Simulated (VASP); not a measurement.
# RbCl (Fm-3m) in VASP: notebook, part 2 of 2

VASP 6.6.1.

## (3) Single point, PBEsol+D3(BJ) (volume scaled by 1.02)

File INCAR:

```
SYSTEM = RbCl
  PREC = Accurate
  ENCUT = 500
  EDIFF = 1E-6
  ISMEAR = -1
  SIGMA = 0.05
  LREAL = .FALSE.
  LASPH = .TRUE.
  NELM = 120
  ALGO = Normal
  ISIF = 2
  LWAVE = .FALSE.
  LCHARG = .FALSE.
  GGA = PS
  IVDW = 12
  NBANDS = 15
  GGA_COMPAT = .FALSE.
```

File KPOINTS:

```
regular mesh
0
G
  7 7 7
  0 0 0
```

File POSCAR:

```
RbCl
1.0
    0.0000000000      3.2956827511      3.2956827511
    3.2956827511      0.0000000000      3.2956827511
    3.2956827511      3.2956827511      0.0000000000
Rb Cl
1 1
Direct
    0.0000000000      0.0000000000      0.0000000000
    0.5000000000      0.5000000000      0.5000000000
```

Potentials or basis: VASP PAW PBE potentials, release 64 (Rb_sv, Cl).

Command:

```
$ cat potpaw_PBE.64/Rb_sv/POTCAR potpaw_PBE.64/Cl/POTCAR > POTCAR
$ mpirun -np 1 vasp_std > vasp.out
```

Run time: 55 s. Hardware: 1 thread of AMD EPYC 7R13, shared host; peak memory 0.18 GiB.

It converged, with:

```yaml
Free_energy: -7.2680 eV
Pressure: -1.2 GPa
Band_gap_on_the_k_mesh: 4.83 eV, direct
Dispersion_energy_per_atom: -0.187 eV
```

Levels at points of the mesh, in eV from the valence-band top:
| k point | band 5 | band 6 | band 7 | band 8 | band 9 | band 10 | band 11 | band 12 |
| --- | --- | --- | --- | --- | --- | --- | --- | --- |
| (0.00, 0.00, 0.00) | -7.95 | 0.00 | 0.00 | 0.00 | 4.83 | 7.90 | 7.90 | 7.90 |

Caveat: the PAW data sets were made with another functional, which shifts forces and pressure a little.

## (4) Single point, PBEsol+D3(BJ) (volume scaled by 1.04)

File INCAR:

```
PREC = Accurate
ENCUT = 500
EDIFF = 1E-6
ISMEAR = -1
SIGMA = 0.05
LREAL = F
LASPH = T
NELM = 120
ALGO = Normal
ISIF = 2
LWAVE = F
LCHARG = F
GGA = PS
IVDW = 12
NBANDS = 15
GGA_COMPAT = F
```

File KPOINTS:

```
Automatic mesh
0
Gamma
  7 7 7
```

File POSCAR:

```
RbCl
1.0
    0.0000000000      3.3170838881      3.3170838881
    3.3170838881      0.0000000000      3.3170838881
    3.3170838881      3.3170838881      0.0000000000
Rb Cl
1 1
Direct
    0.0000000000      0.0000000000      0.0000000000
    0.5000000000      0.5000000000      0.5000000000
```

Command:

```
$ cat potpaw_PBE.64/Rb_sv/POTCAR potpaw_PBE.64/Cl/POTCAR > POTCAR
$ mpirun -np 1 vasp_std > vasp.out
```

It took 57 s on 1 thread of AMD EPYC 7R13, shared host; peak memory 0.18 GiB.

Results (log left out):

```yaml
Free_energy: -7.2565 eV
Pressure: -1.5 GPa
Band_gap_on_the_k_mesh: 4.78 eV, direct
Dispersion_energy_per_atom: -0.184 eV
```

Levels at points of the mesh, in eV from the valence-band top:
```csv
k point,band 4,band 5,band 6,band 7,band 8,band 9,band 10,band 11,band 12,band 13
"(0.00, 0.00, 0.00)",-7.99,-7.99,0.00,0.00,0.00,4.78,7.89,7.89,7.89,8.86
```

Caveat: the PAW data sets were made with another functional, which shifts forces and pressure a little. A k mesh can miss the band edges.

## (5) Single point, PBEsol+D3(BJ) (volume scaled by 1.06)

File INCAR:

```
SYSTEM = RbCl
ALGO     = Normal         ! electronic algorithm
EDIFF    = 1E-6           ! SCF threshold, eV
ENCUT    = 500            ! plane-wave cutoff, eV
GGA      = PS             ! functional
GGA_COMPAT= .FALSE.      
ISIF     = 2              ! what is computed and relaxed
ISMEAR   = -1             ! smearing method
IVDW     = 12             ! dispersion correction
LASPH    = .TRUE.         ! aspherical terms in the spheres
LCHARG   = .FALSE.        ! write CHGCAR
LREAL    = .FALSE.        ! projectors in reciprocal space
LWAVE    = .FALSE.        ! write WAVECAR
NBANDS   = 15             ! bands
NELM     = 120            ! most SCF steps
PREC     = Accurate       ! precision mode
SIGMA    = 0.05           ! smearing width, eV
```

File KPOINTS:

```
k-points
0
G
  7 7 7
  0 0 0
```

File POSCAR:

```
RbCl
1.0
    0.0000000000      3.3382123806      3.3382123806
    3.3382123806      0.0000000000      3.3382123806
    3.3382123806      3.3382123806      0.0000000000
Rb Cl
1 1
Direct
    0.0000000000      0.0000000000      0.0000000000
    0.5000000000      0.5000000000      0.5000000000
```

Command:

```
$ cat potpaw_PBE.64/Rb_sv/POTCAR potpaw_PBE.64/Cl/POTCAR > POTCAR
$ mpirun -np 1 vasp_std > vasp.out
```

Run time: 49 s. Hardware: 1 thread of AMD EPYC 7R13, shared host; peak memory 0.18 GiB.

The run converged. Its results:

| Property | Result |
| --- | --- |
| Free energy | -7.2431 eV |
| Pressure | -1.7 GPa |
| Band gap on the k mesh | 4.72 eV, direct |
| Dispersion energy per atom | -0.180 eV |

Levels at points of the mesh, in eV from the valence-band top:
| k point | band 5 | band 6 | band 7 | band 8 | band 9 | band 10 | band 11 | band 12 |
| --- | --- | --- | --- | --- | --- | --- | --- | --- |
| (0.00, 0.00, 0.00) | -8.04 | 0.00 | 0.00 | 0.00 | 4.72 | 7.88 | 7.88 | 7.88 |

Caveat: the PAW data sets were made with another functional, which shifts forces and pressure a little.

## (6) Single point, revPBE+D4, collinear spin, ferromagnetic start

File INCAR:

```
SYSTEM = RbCl
ALGO = Normal
EDIFF = 1E-6
ENCUT = 500
GGA = RE
GGA_COMPAT = .FALSE.
ISIF = 2
ISMEAR = 0
ISPIN = 2
IVDW = 13
LASPH = .TRUE.
LCHARG = .FALSE.
LORBIT = 11
LREAL = .FALSE.
LWAVE = .FALSE.
MAGMOM = 0.5 0
NBANDS = 19
NELM = 200
PREC = Accurate
SIGMA = 0.02
```

File KPOINTS:

```
k-points
0
G
  4 4 4
  0 0 0
```

File POSCAR:

```
RbCl
1.0
    0.0000000000      3.2740000000      3.2740000000
    3.2740000000      0.0000000000      3.2740000000
    3.2740000000      3.2740000000      0.0000000000
Rb Cl
1 1
Direct
    0.0000000000      0.0000000000      0.0000000000
    0.5000000000      0.5000000000      0.5000000000
```

Potentials or basis: VASP PAW PBE potentials, release 64 (Rb_sv, Cl).

Command:

```
$ cat potpaw_PBE.64/Rb_sv/POTCAR potpaw_PBE.64/Cl/POTCAR > POTCAR
$ mpirun -np 1 vasp_std > vasp.out
```

OUTCAR:

```text
SYSTEM = RbCl
   EDIFF = 1E-6
   ENCUT = 500
   GGA = RE
   ISIF = 2
   ISMEAR = 0
   ISPIN = 2
   IVDW = 13
   LASPH = .TRUE.
   LORBIT = 11
   LREAL = .FALSE.
   NELM = 200
   PREC = Accurate

 ion  position               nearest neighbor table
   1  0.000  0.000  0.000-   2 3.27   2 3.27   2 3.27   2 3.27   2 3.27   2 3.27
   2  0.500  0.500  0.500-   1 3.27   1 3.27   1 3.27   1 3.27   1 3.27   1 3.27

  LATTYP: Found a face centered cubic cell.
 ALAT       =     6.5480000000

  Lattice vectors:

 A1 = (   0.0000000000,   3.2740000000,   3.2740000000)
 A2 = (   3.2740000000,   0.0000000000,   3.2740000000)
 A3 = (   3.2740000000,   3.2740000000,   0.0000000000)

[... 551 lines left out ...]

 VOLUME and BASIS-vectors are now :
 -----------------------------------------------------------------------------
  energy-cutoff  :      500.00
  volume of cell :       70.19
      direct lattice vectors                 reciprocal lattice vectors
     0.000000000  3.274000000  3.274000000    -0.152718387  0.152718387  0.152718387
     3.274000000  0.000000000  3.274000000     0.152718387 -0.152718387  0.152718387
     3.274000000  3.274000000  0.000000000     0.152718387  0.152718387 -0.152718387

 POSITION                                       TOTAL-FORCE (eV/Angst)
 -----------------------------------------------------------------------------------
      0.00000      0.00000      0.00000         0.000000      0.000000      0.000000
      3.27400      3.27400      3.27400        -0.000000     -0.000000     -0.000000
 -----------------------------------------------------------------------------------
    total drift:                                0.000000      0.000000      0.000000

  FREE ENERGIE OF THE ION-ELECTRON SYSTEM (eV)
  ---------------------------------------------------
  free  energy   TOTEN  =        -6.6164413134 eV

  energy  without entropy=       -6.6164413134  energy(sigma->0) =       -6.61644131

 total charge

# of ion       s       p       d       tot
------------------------------------------
    1        1.942   5.357   0.023   7.322
    2        1.592   3.592   0.000   5.184
--------------------------------------------------
tot          3.534   8.949   0.023  12.506

 magnetization (x)

# of ion       s       p       d       tot
------------------------------------------
    1       -0.000   0.000   0.000   0.000
    2       -0.000   0.000   0.000   0.000
--------------------------------------------------
tot         -0.000   0.000   0.000   0.000
```

OSZICAR:

```text
N       E                     dE             d eps       ncg     rms          rms(c)
DAV:   1     0.751674940890E+02    0.75167E+02   -0.63772E+03   608   0.692E+02
DAV:   2    -0.112994242519E+01   -0.76297E+02   -0.70378E+02   808   0.145E+02
DAV:   3    -0.642480594050E+01   -0.52949E+01   -0.52656E+01   783   0.357E+01
DAV:   4    -0.659245324435E+01   -0.16765E+00   -0.16760E+00   923   0.570E+00
DAV:   5    -0.659342325315E+01   -0.97001E-03   -0.96999E-03   770   0.465E-01    0.382E+00
DAV:   6    -0.627808011478E+01    0.31534E+00   -0.39159E-01   742   0.288E+00    0.272E+00
DAV:   7    -0.626788962692E+01    0.10190E-01   -0.13049E-01   772   0.172E+00    0.172E+00
DAV:   8    -0.628818920746E+01   -0.20300E-01   -0.28379E-02   650   0.898E-01    0.606E-01
DAV:   9    -0.629925276670E+01   -0.11064E-01   -0.98949E-03   655   0.554E-01    0.203E-01
DAV:  10    -0.630003496431E+01   -0.78220E-03   -0.49143E-04   772   0.144E-01    0.124E-01
DAV:  11    -0.630114492315E+01   -0.11100E-02   -0.93581E-04   641   0.166E-01    0.626E-02
DAV:  12    -0.630129834626E+01   -0.15342E-03   -0.15836E-04   678   0.765E-02    0.321E-02
DAV:  13    -0.630132329069E+01   -0.24944E-04   -0.20787E-05   658   0.279E-02    0.571E-03
DAV:  14    -0.630133325724E+01   -0.99666E-05   -0.80696E-06   647   0.166E-02    0.400E-03
DAV:  15    -0.630133669611E+01   -0.34389E-05   -0.44621E-06   632   0.119E-02    0.181E-03
DAV:  16    -0.630133697506E+01   -0.27894E-06   -0.23292E-07   648   0.313E-03
   1 F= -.66164413E+01 E0= -.66164413E+01  d E =-.254023E-12  mag=    -0.0000
```

It took 76 s on 1 thread of AMD EPYC 7R13, shared host; peak memory 0.21 GiB.

What came out:

* Free energy: -6.6164 eV
* Pressure: 1.5 GPa
* Band gap on the k mesh: 5.36 eV, direct
* Net moment: 0.00 μB per cell
* Valence electrons inside the program's atomic spheres: Rb 7.32; Cl 5.18
* Dispersion energy per atom: -0.158 eV

Caveat: the PAW data sets were made with another functional, which shifts forces and pressure a little. As with any semilocal functional, this revPBE gap is likely too small.

## (7) Summary

```tsv
level	spin	cell	k mesh	smearing	gap on the mesh (eV)	pressure (GPa)
PBEsol+D3(BJ)	off	a = 4.630 Å, angles 60.0°, 2 atoms	7 × 7 × 7	fermi-dirac 0.05 eV	4.89	-1.0
PBEsol+D3(BJ)	off	a = 4.661 Å, angles 60.0°, 2 atoms	7 × 7 × 7	fermi-dirac 0.05 eV	4.83	-1.2
PBEsol+D3(BJ)	off	a = 4.691 Å, angles 60.0°, 2 atoms	7 × 7 × 7	fermi-dirac 0.05 eV	4.78	-1.5
PBEsol+D3(BJ)	off	a = 4.721 Å, angles 60.0°, 2 atoms	7 × 7 × 7	fermi-dirac 0.05 eV	4.72	-1.7
revPBE+D4	collinear, ferromagnetic start	a = 4.630 Å, angles 60.0°, 2 atoms	4 × 4 × 4	gaussian 0.02 eV	5.36	1.5
```

Alike in all rows: task single point; potentials or basis VASP PAW PBE potentials, release 64 (Rb_sv, Cl); cutoff (eV) 500.

Caveats: the PAW data sets were made with another functional, which shifts forces and pressure a little.

Absolute energies hang on the potentials; compare differences alone.
